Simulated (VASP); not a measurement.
Runs of VASP 6.6.1 on La. The structure is hexagonal, space group P6_3/mmc (No. 194). Conventional cell: a = 3.600 Å, b = 3.600 Å, c = 11.552 Å, α = 90.00°, β = 90.00°, γ = 120.00°. Within 4.7 Å of La (site symmetry -3m) lie 12 La at 3.56 to 3.60 Å. Within 4.7 Å of La (site symmetry -6m2) lie 12 La at 3.56 to 3.60 Å. 

```csv
smearing,gap on the mesh (eV),pressure (GPa)
methfessel-paxton 0.01 eV,none,(a)
methfessel-paxton 0.03 eV,none,-0.2
methfessel-paxton 1 eV,none,-0.3
methfessel-paxton 0.6 eV,none,-0.2
methfessel-paxton 0.1 eV,none,-0.2
methfessel-paxton 0.2 eV,none,-0.2
methfessel-paxton 0.3 eV,none,-0.2
```

Alike in all rows: task single point; level LDA; potentials or basis VASP PAW LDA potentials, release 64 (La); no spin polarisation; cell as given; k mesh 10 × 10 × 3; cutoff (eV) 520.

Problem. Fill in the values left out.

Solution. (a) -0.1.

Caveats: spin-orbit coupling is left out, which moves the levels of the heavy elements; so wide a smearing shifts energies and pressures (at least some runs); the highest band is partly filled, so the run has too few bands (at least some runs).

A k mesh can miss the band edges, and the runs leave out spin-orbit coupling on La.

A gap of «none» marks levels without a gap at the run's occupations.

Timing: 7 timed runs behind this (LDA single point; inputs of 4 atoms) took 3.1 to 13 min of wall time each (median 3.3 min), on one MPI rank of Intel Xeon 8259CL. Launch command: `mpirun -np 1 vasp_std > vasp.out`. The hosts were shared, so the times are rough.
